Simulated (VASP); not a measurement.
Set up this calculation in VASP 6.6.1, as the native input.

- Task: single point
- Functional: PBEsol
- Potentials or basis: VASP PAW PBE potentials, release 64 (Ag, S, La)
- Cutoff: 520 eV
- k mesh: 4 × 4 × 2
- Occupations: fermi-dirac, width 0.05 eV
- Spin: no spin polarisation
- Dipole correction: no
- Further INCAR settings: ALGO = Normal; EDIFF = 1e-07; NBANDS = 44

The structure of LaAgS2 lies in POSCAR:

```
LaAgS2
1.0
    3.9340981048      0.0000598637     -0.0068809313
    0.0001089034      3.9340745647     -0.0032897822
   -0.0206022360     -0.0103096845     11.6050295767
Ag S La
2 4 2
Direct
    0.4966125246     -0.0057132969      0.8851793068
    0.0029694703      0.4971041281      0.1172128883
    0.5017445015     -0.0031960965      0.1126241291
   -0.0033980643      0.5001038489      0.3951570490
    0.4994293920      0.0014931064      0.6072198117
   -0.0024193297      0.4949109530      0.8897567808
    0.4958245562     -0.0001285625      0.3405082554
    0.0001208681      0.5019775227      0.6618736188
```

The input as run:

INCAR

```
ALGO     = Normal         # electronic algorithm
EDIFF    = 1E-7           # SCF threshold, eV
ENCUT    = 520            # plane-wave cutoff, eV
GGA      = PS             # functional
ISIF     = 2              # what is computed and relaxed
ISMEAR   = -1             # smearing method
LASPH    = True           # aspherical terms in the spheres
LCHARG   = False          # write CHGCAR
LREAL    = False          # projectors in reciprocal space
LWAVE    = False          # write WAVECAR
NBANDS   = 44             # bands
NELM     = 60             # most SCF steps
PREC     = Accurate       # precision mode
SIGMA    = 0.05           # smearing width, eV
```

KPOINTS

```
k-points
0
Gamma
  4 4 2
```

Potentials or basis: VASP PAW PBE potentials, release 64 (Ag, S, La).

Command:

```bash
$ cat potpaw_PBE.64/Ag/POTCAR potpaw_PBE.64/S/POTCAR potpaw_PBE.64/La/POTCAR > POTCAR
$ mpirun -np 1 vasp_std > vasp.out
```

Results of the run:

* Pressure: -0.1 GPa
* Largest force: 0.012 eV/Å
* Band gap on the k mesh: zero (bands 34 and 35 overlap by 1.21 eV)

Caveat: the k points lie up to 0.40 Å⁻¹ apart, too coarse for converged energies and pressures of a metal; the PAW data sets were made with another functional, which shifts forces and pressure a little; spin-orbit coupling is left out, which moves the levels of the heavy elements.

Wall time 3.9 min on 1 thread of AMD EPYC 7R13 Processor (Zen 3), on a shared host, peak memory 0.33 GiB.
